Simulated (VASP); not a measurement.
## Ga24BN24Cl3: single point with PBE+D3(BJ)

The system is Ga24BN24Cl3, a slab with vacuum.

```
Ga N B Cl
1.0
     9.56700    0.00000    0.00000
     0.00000   10.37000    0.00000
     0.00000    0.00000   19.18234
Ga N B Cl
24 24 1 3
Direct
  0.16667 0.00000 0.13033
  0.00000 0.25000 0.17832
  0.99717 0.00323 0.28170
  0.16764 0.26766 0.31130
  0.16667 0.50000 0.13033
  0.00000 0.75000 0.17832
  0.99982 0.50336 0.28169
  0.16752 0.76529 0.31196
  0.50000 0.00000 0.13033
  0.33333 0.25000 0.17832
  0.32467 0.00370 0.27593
  0.50200 0.26639 0.31482
  0.50000 0.50000 0.13033
  0.33333 0.75000 0.17832
  0.33372 0.50548 0.28126
  0.50333 0.74782 0.33062
  0.83333 0.00000 0.13033
  0.66667 0.25000 0.17832
  0.66978 0.00406 0.27857
  0.83213 0.26823 0.31046
  0.83333 0.50000 0.13033
  0.66667 0.75000 0.17832
  0.66618 0.50671 0.28075
  0.83066 0.76501 0.31270
  0.16667 0.18850 0.13033
  0.00000 0.43850 0.17832
  0.99999 0.18898 0.28117
  0.16728 0.44240 0.32166
  0.16667 0.68850 0.13033
  0.00000 0.93850 0.17832
  0.99934 0.68931 0.28151
  0.16491 0.94112 0.32029
  0.50000 0.18850 0.13033
  0.33333 0.43850 0.17832
  0.33499 0.18775 0.28081
  0.50024 0.44196 0.31956
  0.50000 0.68850 0.13033
  0.33333 0.93850 0.17832
  0.33759 0.69301 0.28209
  0.49815 0.94404 0.33100
  0.83333 0.18850 0.13033
  0.66667 0.43850 0.17832
  0.66646 0.18852 0.27791
  0.83218 0.44274 0.32127
  0.83333 0.68850 0.13033
  0.66667 0.93850 0.17832
  0.66381 0.69408 0.27748
  0.83064 0.94114 0.32264
  0.47076 0.99354 0.39834
  0.35065 0.93203 0.45912
  0.56579 0.68784 0.43661
  0.54629 0.14565 0.43128
```

| Item | Value |
| --- | --- |
| Program | VASP 6.6.1 |
| Task | single point |
| Functional | PBE |
| Dispersion | D3(BJ) |
| Potentials or basis | VASP PAW PBE potentials, release 64 (Ga_d, N, B, Cl) |
| Cutoff | 520 eV |
| k mesh | 1 × 1 × 1 |
| Occupations | gaussian, width 0.03 eV |
| Spin | no spin polarisation |
| Dipole correction | no |
| Further INCAR settings | LREAL = Auto; ALGO = Normal; EDIFF = 1e-06; NBANDS = 260; NELMDL = -8 |

| Property | Result |
| --- | --- |
| Largest force | 2.465 eV/Å |
| Band gap on the k mesh | 0.78 eV |
| Dispersion energy per atom | -0.163 eV |

Forces on the atoms (eV/Å):
```
Ga  -0.320  1.764  1.691
Ga  -0.054 -0.835 -1.579
Ga  -0.005  0.001  0.023
Ga   0.000  0.025  0.001
Ga   0.019  1.582  1.772
Ga  -0.092 -0.960 -1.520
Ga   0.004 -0.004  0.025
Ga  -0.005  0.023 -0.005
Ga   0.132  1.820  1.558
Ga   0.128 -0.700 -1.504
Ga  -0.023  0.008  0.011
Ga   0.003  0.027  0.006
Ga   0.032  1.684  1.718
Ga   0.321 -1.178 -1.194
Ga   0.014 -0.012  0.025
Ga   0.005 -0.012  0.019
Ga   0.174  1.764  1.692
Ga  -0.035 -0.727 -1.617
Ga   0.023 -0.002  0.004
Ga  -0.001  0.021 -0.001
Ga  -0.052  1.658  1.722
Ga  -0.194 -1.041 -1.401
Ga  -0.008 -0.008  0.022
Ga  -0.005  0.030 -0.002
N    0.052 -0.636  0.564
N    0.038 -0.273 -0.861
N   -0.002  0.000  0.016
N   -0.006 -0.019 -0.015
N    0.001 -0.384  0.660
N   -0.019 -0.254 -0.852
N    0.005 -0.004  0.015
N    0.006 -0.026 -0.009
N   -0.089 -0.675  0.503
N   -0.062 -0.254 -0.903
N   -0.003 -0.003  0.009
N   -0.002 -0.008 -0.013
N   -0.107 -0.439  0.482
N    0.249 -0.332 -0.623
N   -0.015  0.000  0.015
N    0.008  0.012  0.000
N    0.049 -0.616  0.501
N    0.021 -0.259 -0.977
N    0.000 -0.003  0.018
N    0.001 -0.017 -0.014
N    0.115 -0.462  0.539
N   -0.307 -0.247 -0.523
N    0.016 -0.003  0.009
N    0.000 -0.023 -0.010
B   -0.037  0.039  0.101
Cl   0.054  0.023 -0.049
Cl  -0.006  0.003 -0.011
Cl  -0.022 -0.065 -0.039
```

Levels at points of the mesh, in eV from the valence-band top:
| k point | band 225 | band 226 | band 227 | band 228 | band 229 | band 230 | band 231 | band 232 |
| --- | --- | --- | --- | --- | --- | --- | --- | --- |
| (0.00, 0.00, 0.00) | -0.31 | -0.26 | -0.22 | 0.00 | 0.78 | 1.58 | 1.77 | 1.84 |

Wall time 54 min on 1 thread of Intel Xeon 8259CL, with other jobs on the host, peak memory 1.6 GiB.

Caveat: the k points lie up to 0.66 Å⁻¹ apart; there is no dipole correction, which matters where the two faces differ; semilocal functionals underestimate gaps, and a narrow one can read as zero.
